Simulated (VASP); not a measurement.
# ZnGeP2 (I-42d) in VASP: notebook

The runs below take ZnGeP2 through single point, relaxation of cell and atoms, with r2SCAN, PBE.

Everything below comes from runs of VASP 6.6.1. Logs are shortened: lines on timing, memory, paths and dates and some standing lists are left out, and cuts for length are marked.

## (1) The cell of the first run

The structure is tetragonal, space group I-42d (No. 122). The conventional cell has a = 5.447 Å, b = 5.447 Å, c = 10.731 Å, α = 90.00°, β = 90.00°, γ = 90.00°. Within 3.1 Å of Zn (site symmetry -4) lie 4 P at 2.36 Å. Ge (site symmetry -4) has 4 P at 2.33 Å within 3.1 Å. Within 3.1 Å of P (site symmetry 2) lie 2 Ge at 2.33 Å and 2 Zn at 2.36 Å.

## (2) Single point, r2SCAN

Input file POSCAR:

```
ZnGeP2
1.0
   -2.7233405848      2.7233405848      5.3655858440
    2.7233405848     -2.7233405848      5.3655858440
    2.7233405848      2.7233405848     -5.3655858440
Zn Ge P
2 2 4
Direct
    0.7500000000      0.2500000000      0.5000000000
    0.0000000000      0.0000000000      0.0000000000
    0.2500000000      0.7500000000      0.5000000000
    0.5000000000      0.5000000000      0.0000000000
    0.1292100357      0.6250000000      0.0042100357
    0.8750000000      0.8707899643      0.4957899643
    0.3750000000      0.3792100357      0.5042100357
    0.6207899643      0.1250000000      0.9957899643
```

Input file INCAR.step1:

```
PREC = Accurate
ENCUT = 550
ISMEAR = 0
SIGMA = 0.01
LREAL = F
LASPH = T
NELM = 120
NBANDS = 46
GGA = PE
ALGO = Normal
EDIFF = 1E-5
LWAVE = T
LCHARG = F
GGA_COMPAT = F
```

Input file INCAR.step2:

```
PREC = Accurate
ENCUT = 550
EDIFF = 1E-6
ISMEAR = 0
SIGMA = 0.01
LREAL = F
LASPH = T
NELM = 120
ALGO = Normal
ISIF = 2
LWAVE = F
LCHARG = T
METAGGA = R2SCAN
LMIXTAU = T
LELF = T
LVHAR = T
NBANDS = 46
ISTART = 1
GGA_COMPAT = F
```

Input file KPOINTS:

```
regular mesh
0
Gamma
  6 6 6
```

Potentials or basis: VASP PAW PBE potentials, release 64 (Zn, Ge_d, P).

The run is started by

```bash
$ cat potpaw_PBE.64/Zn/POTCAR potpaw_PBE.64/Ge_d/POTCAR potpaw_PBE.64/P/POTCAR > POTCAR
$ cp INCAR.step1 INCAR
$ mpirun -np 1 vasp_std > vasp.out
$ cp INCAR.step2 INCAR
$ mpirun -np 1 vasp_std > vasp.out
```

OUTCAR:

```text
PREC = Accurate
   ENCUT = 550
   EDIFF = 1E-6
   ISMEAR = 0
   LREAL = F
   LASPH = T
   NELM = 120
   ISIF = 2
   METAGGA = R2SCAN
   ISTART = 1

 ion  position               nearest neighbor table
   1  0.750  0.250  0.500-   6 2.36   5 2.36   7 2.36   8 2.36
   2  0.000  0.000  0.000-   8 2.36   5 2.36   7 2.36   6 2.36
   3  0.250  0.750  0.500-   5 2.33   8 2.33   7 2.33   6 2.33
   4  0.500  0.500  0.000-   6 2.33   7 2.33   5 2.33   8 2.33
   5  0.129  0.625  0.004-   3 2.33   4 2.33   2 2.36   1 2.36
   6  0.875  0.871  0.496-   4 2.33   3 2.33   1 2.36   2 2.36
   7  0.375  0.379  0.504-   4 2.33   3 2.33   1 2.36   2 2.36
   8  0.621  0.125  0.996-   3 2.33   4 2.33   2 2.36   1 2.36

  LATTYP: Found a body centered tetragonal cell.
 ALAT       =     5.4466811696
 C/A-ratio  =     1.9702221140

  Lattice vectors:

 A1 = (  -2.7233405848,   2.7233405848,   5.3655858440)
 A2 = (   2.7233405848,  -2.7233405848,   5.3655858440)
 A3 = (   2.7233405848,   2.7233405848,  -5.3655858440)

Analysis of symmetry for initial positions (statically):
=====================================================================
 Subroutine PRICEL returns:
 Original cell was already a primitive cell.

 Routine SETGRP: Setting up the symmetry group for a
 body centered tetragonal supercell.

 Subroutine GETGRP returns: Found  8 space group operations
 (whereof  4 operations were pure point group operations)
 out of a pool of 16 trial point group operations.

The static configuration has the point symmetry S_4 .
 The point group associated with its full space group is D_2d.

Analysis of symmetry for dynamics (positions and initial velocities):
=====================================================================
 Subroutine PRICEL returns:
 Original cell was already a primitive cell.

 Routine SETGRP: Setting up the symmetry group for a
 body centered tetragonal supercell.

 Subroutine GETGRP returns: Found  8 space group operations
 (whereof  4 operations were pure point group operations)
 out of a pool of 16 trial point group operations.

The dynamic configuration has the point symmetry S_4 .
 The point group associated with its full space group is D_2d.

 Subroutine INISYM returns: Found  8 space group operations
 (whereof  4 operations are pure point group operations),
 and found     1 'primitive' translations

----------------------------------------------------------------------------------------

                                     Primitive cell

  volume of cell :     159.1773

  direct lattice vectors                    reciprocal lattice vectors
    -2.723340585  2.723340585  5.365585844     0.000000000  0.183598042  0.093186469
     2.723340585 -2.723340585  5.365585844     0.183598042  0.000000000  0.093186469
     2.723340585  2.723340585 -5.365585844     0.183598042  0.183598042  0.000000000

  length of vectors
     6.604746727  6.604746727  6.604746727     0.205893077  0.205893077  0.259646842

  position of ions in fractional coordinates (direct lattice)
     0.750000000  0.250000000  0.500000000
     0.000000000  0.000000000  0.000000000
     0.250000000  0.750000000  0.500000000
     0.500000000  0.500000000  0.000000000
     0.129210036  0.625000000  0.004210036
     0.875000000  0.870789964  0.495789964
     0.375000000  0.379210036  0.504210036
     0.620789964  0.125000000  0.995789964

  ion indices of the primitive-cell ions
   primitive index   ion index
                 1           1
                 2           2
                 3           3
                 4           4
                 5           5
                 6           6
                 7           7
                 8           8

----------------------------------------------------------------------------------------

 KPOINTS: regular mesh

Automatic generation of k-mesh.
 Grid dimensions read from file:
 generate k-points for:    6    6    6

 Generating k-lattice:

  Cartesian coordinates                     Fractional coordinates (reciprocal lattice)
     0.000000000  0.030599674  0.015531078     0.166666667  0.000000000 -0.000000000
     0.030599674  0.000000000  0.015531078     0.000000000  0.166666667 -0.000000000
     0.030599674  0.030599674  0.000000000     0.000000000  0.000000000  0.166666667

  Length of vectors
     0.034315513  0.034315513  0.043274474

  Shift w.r.t. Gamma in fractional coordinates (k-lattice)
     0.000000000  0.000000000  0.000000000

 Subroutine IBZKPT returns following result:
 ===========================================

 Found     30 irreducible k-points:

 Following reciprocal coordinates:
            Coordinates               Weight
  0.000000  0.000000  0.000000      1.000000
  0.166667 -0.000000  0.000000      8.000000
  0.333333 -0.000000  0.000000      8.000000
  0.500000 -0.000000  0.000000      4.000000
  0.166667  0.166667  0.000000      8.000000
  0.333333  0.166667  0.000000     16.000000
[... 16 lines left out ...]
 -0.333333 -0.333333  0.166667      8.000000
 -0.166667 -0.333333  0.166667      8.000000
 [... further k-points ...]
   k-points           NKPTS =     30   k-points in BZ     NKDIM =     30   number of bands    NBANDS=     46
   number of dos      NEDOS =    301   number of ions     NIONS =      8
   total plane-waves  NPLWV = 157464
   dimension x,y,z NGX =    54 NGY =   54 NGZ =   54
   dimension x,y,z NGXF=   108 NGYF=  108 NGZF=  108
   ions per type =               2   2   4
   NGX,Y,Z   is equivalent  to a cutoff of  13.59, 13.59, 13.59 a.u.
   NGXF,Y,Z  is equivalent  to a cutoff of  27.18, 27.18, 27.18 a.u.
 SYSTEM =  unknown system
   PREC   = accura    normal or accurate (medium, high low for compatibility)
   ISTART =      1    job   : 0-new  1-cont  2-samecut
   ICHARG =      0    charge: 1-file 2-atom 10-const
   ISPIN  =      1    spin polarized calculation?
   LNONCOLLINEAR =      F non collinear calculations
   LSORBIT =      F    spin-orbit coupling
   LASPH  =      T    aspherical Exc in radial PAW
   ENCUT  =  550.0 eV  40.42 Ry    6.36 a.u.  12.63 12.63 12.63*2*pi/ulx,y,z
   NELM   =    120;   NELMIN=  2; NELMDL=  0     # of ELM steps
   EDIFF  = 0.1E-05   stopping-criterion for ELM
   LREAL  =      F    real-space projection
   EDIFFG = 0.1E-04   stopping-criterion for IOM
   NSW    =      0    number of steps for IOM
   IBRION =     -1    ionic relax: 0-MD 1-quasi-New 2-CG
   NFREE  =      0    steps in history (QN), initial steepest desc. (CG)
   ISIF   =      2    stress and relaxation
   ISYM   =      2    0-nonsym 1-usesym 2-fastsym
   POTIM  = 0.5000    time-step for ionic-motion
   TEBEG  =    0.0;   TEEND  =   0.0 temperature during run
   PSTRESS=    0.0 pullay stress
   NELECT =      72.0000    total number of electrons
   NUPDOWN=      -1.0000    fix difference up-down
   EMIN   =  10.00;   EMAX   =-10.00  energy-range for DOS
   EFERMI =   0.00;   METHOD = LEGACY
   ISMEAR =     0;   SIGMA  =   0.01  broadening in eV -4-tet -1-fermi 0-gaus
   EFERMI_NEDOS =   21; number of points for ismear=-14 and -15
   IALGO  =     38    algorithm
   IMIX   =      4    mixing-type and parameters
     AMIX     =   0.40;   BMIX     =  1.00
     AMIX_MAG =   1.60;   BMIX_MAG =  1.00
  volume/ion in A,a.u.               =      19.90       134.27
  Fermi-wavevector in a.u.,A,eV,Ry     =   1.256682  2.374784 21.486988  1.579249
  Thomas-Fermi vector in A             =   2.390378
   LORBIT       =      0    0 simple, 1 ext, 2 COOP (PROOUT), +10 PAW based schemes
   METAGGA = R2SCAN    functional components
   LHFCALC =     F    Hartree Fock is set to
   AEXX    =    0.0000 exact exchange contribution
   IVDW    =     0    specifies the selected vdW correction
   LEPSILON=     F    determine dielectric tensor
   LRPA    =     F    only Hartree local field effects (RPA)
 non-spin polarized calculation
 Gauss-broadening in eV      SIGMA  =   0.01
  energy-cutoff  :      550.00
  volume of cell :      159.18
 maximum number of plane-waves:      4701
 NGX is ok and might be reduce to    54

 number of electron      72.0000015 magnetization

 Free energy of the ion-electron system (eV)
  ---------------------------------------------------
  ext. energy  EPLUGINS =         0.00000000
  ---------------------------------------------------
  free energy    TOTEN  =       -83.76565361 eV

  energy without entropy =      -83.76565361  energy(sigma->0) =      -83.76565361

 E-fermi :   4.2812     XC(G=0): -10.5510

 val. band max:        4.2052330495   @ k =   0.0000   0.0000   0.0000
 cond. band min:       5.7075571264   @ k =   0.5000   0.5000   0.5000
 fundamental gap:      1.5023240769
 Fermi energy:         4.2812110247

 k-point     1 :       0.0000    0.0000    0.0000
  band No.  band energies     occupation
      1     -21.3651      2.00000
      2     -21.3637      2.00000
      3     -21.3637      2.00000
      4     -21.3583      2.00000
      5     -21.3516      2.00000
      6     -21.3516      2.00000
[... 38 lines left out ...]
     45       9.5892      0.00000
     46       9.6451      0.00000

 k-point     2 :       0.1667   -0.0000    0.0000
  band No.  band energies     occupation
      1     -21.3652      2.00000
      2     -21.3637      2.00000
      3     -21.3632      2.00000
      4     -21.3583      2.00000
      5     -21.3524      2.00000
      6     -21.3514      2.00000
[... 38 lines left out ...]
     45       9.4398      0.00000
     46      10.1591      0.00000

 k-point     3 :       0.3333   -0.0000    0.0000
  band No.  band energies     occupation
      1     -21.3651      2.00000
      2     -21.3641      2.00000
      3     -21.3623      2.00000
      4     -21.3580      2.00000
      5     -21.3543      2.00000
      6     -21.3508      2.00000
[... 38 lines left out ...]
     45       9.6669      0.00000
     46      10.2932      0.00000

 k-point     4 :       0.5000   -0.0000    0.0000
  band No.  band energies     occupation
      1     -21.3649      2.00000
      2     -21.3644      2.00000
      3     -21.3617      2.00000
      4     -21.3569      2.00000
      5     -21.3562      2.00000
      6     -21.3506      2.00000
[... 920 lines left out ...]
     45       9.6043      0.00000
     46       9.8157      0.00000

 k-point    23 :      -0.3333   -0.3333    0.1667
  band No.  band energies     occupation
      1     -21.3649      2.00000
      2     -21.3647      2.00000
      3     -21.3630      2.00000
      4     -21.3597      2.00000
      5     -21.3511      2.00000
      6     -21.3510      2.00000
[... 38 lines left out ...]
     45       9.5093      0.00000
     46      10.3110      0.00000

 k-point    24 :      -0.1667   -0.3333    0.1667
  band No.  band energies     occupation
      1     -21.3647      2.00000
      2     -21.3645      2.00000
      3     -21.3637      2.00000
      4     -21.3591      2.00000
      5     -21.3515      2.00000
      6     -21.3506      2.00000
[... 38 lines left out ...]
     45       9.1261      0.00000
     46       9.6475      0.00000

 [... further k-points ...]

------------------------ aborting loop because EDIFF is reached ----------------------------------------

  FORCE on cell =-STRESS in cart. coord.  units (eV):
  Direction    XX          YY          ZZ          XY          YZ          ZX
  --------------------------------------------------------------------------------------
  -------------------------------------------------------------------------------------
  Total       -0.1003741     -0.1003741     -0.0993413      0.0000000      0.0000000      0.0000000
  in kB       -1.0103022     -1.0103022     -0.9999064      0.0000000      0.0000000      0.0000000
  external PRESSURE =      -1.0068370 kB  Pullay stress =       0.0000000 kB

 VOLUME and BASIS-vectors are now :
 -----------------------------------------------------------------------------
  energy-cutoff  :      550.00
  volume of cell :      159.18
      direct lattice vectors                 reciprocal lattice vectors
    -2.723340585  2.723340585  5.365585844     0.000000000  0.183598042  0.093186469
     2.723340585 -2.723340585  5.365585844     0.183598042  0.000000000  0.093186469
     2.723340585  2.723340585 -5.365585844     0.183598042  0.183598042  0.000000000

 POSITION                                       TOTAL-FORCE (eV/Angst)
 -----------------------------------------------------------------------------------
     -0.00000      2.72334      2.68279        -0.000000      0.000000      0.000000
      0.00000      0.00000      0.00000         0.000000     -0.000000     -0.000000
      2.72334     -0.00000      2.68279         0.000000      0.000000      0.000000
      0.00000      0.00000      5.36559         0.000000     -0.000000     -0.000000
      1.36167     -1.33874      4.02419         0.000000      0.011960      0.000000
      1.33874      1.36167      6.70698        -0.011960     -0.000000     -0.000000
      1.38460      1.36167      1.34140         0.011960      0.000000      0.000000
      1.36167      4.06208     -1.34140        -0.000000     -0.011960     -0.000000
 -----------------------------------------------------------------------------------
    total drift:                               -0.000001     -0.000001     -0.000000

  FREE ENERGIE OF THE ION-ELECTRON SYSTEM (eV)
  ---------------------------------------------------
  free  energy   TOTEN  =       -83.7656536068 eV

  energy  without entropy=      -83.7656536068  energy(sigma->0) =      -83.76565361
```

Wall time 15 min (1 thread of Intel Xeon 6975P-C (Granite Rapids), shared host); peak memory 0.55 GiB.

What came out:

- Free energy: -83.7657 eV
- Pressure: -0.1 GPa
- Largest force: 0.012 eV/Å
- Band gap on the k mesh: 1.50 eV (least direct gap 1.63 eV)

Forces on the atoms (eV/Å):
```
Zn   0.000  0.000  0.000
Zn   0.000  0.000  0.000
Ge   0.000  0.000  0.000
Ge   0.000  0.000  0.000
P    0.000  0.012  0.000
P   -0.012  0.000  0.000
P    0.012  0.000  0.000
P    0.000 -0.012  0.000
```

Caveat: the PAW data sets were made with another functional, which shifts forces and pressure a little. A k mesh can miss the band edges.

(Part 1 of 3 ends here.)
